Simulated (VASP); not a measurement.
# LiNbO3: single point with PBE

The system is LiNbO3.

```
Li Nb O
1.0
     2.53831    1.46549    4.58866
    -2.53831    1.46549    4.58866
     0.00000   -2.93099    4.58866
Li Nb O
2 2 6
Direct
  0.28263 0.28263 0.28263
  0.78263 0.78263 0.78263
  0.99977 0.99977 0.99977
  0.49977 0.49977 0.49977
  0.10140 0.37061 0.71740
  0.71740 0.10140 0.37061
  0.37061 0.71740 0.10140
  0.21740 0.87061 0.60140
  0.87061 0.60140 0.21740
  0.60140 0.21740 0.87061
```

- Program: VASP 6.6.1
- Task: single point
- Functional: PBE
- Potentials or basis: VASP PAW PBE potentials, release 64 (Li_sv, Nb_sv, O)
- Cutoff: 520 eV
- k mesh: 6 × 6 × 6
- Occupations: gaussian, width 0.02 eV
- Spin: no spin polarisation

```yaml
Largest_force: 0.022 eV/Å
Band_gap_on_the_k_mesh: 3.61 eV (least direct gap 3.68 eV)
```

Forces in eV/Å, atoms in the order of the input:
```
Li   0.000  0.000  0.008
Li   0.000  0.000  0.008
Nb   0.000  0.000 -0.022
Nb   0.000  0.000 -0.022
O    0.013  0.000  0.005
O   -0.007  0.011  0.005
O   -0.006 -0.012  0.005
O    0.006 -0.012  0.005
O   -0.013  0.000  0.005
O    0.007  0.011  0.005
```

Levels at points of the mesh, in eV from the valence-band top:
| k point | band 31 | band 32 | band 33 | band 34 | band 35 | band 36 | band 37 | band 38 |
| --- | --- | --- | --- | --- | --- | --- | --- | --- |
| (0.00, 0.00, 0.00) | -0.58 | -0.55 | -0.02 | -0.02 | 3.66 | 3.66 | 4.08 | 5.12 |
| (0.50, 0.00, 0.00) | -0.28 | -0.28 | -0.16 | -0.16 | 3.88 | 3.88 | 4.76 | 4.76 |
| (0.50, 0.50, 0.00) | -0.68 | -0.62 | -0.43 | -0.25 | 3.73 | 4.09 | 4.58 | 4.63 |
| (0.50, 0.50, 0.50) | -0.29 | -0.29 | -0.29 | -0.29 | 4.69 | 4.69 | 4.89 | 4.89 |

Wall time 2.7 min on 1 thread of Intel(R) Xeon(R) Platinum 8375C CPU @ 2.90GHz (Ice Lake) (shared host), peak memory 0.31 GiB.

 A k mesh can miss the band edges.
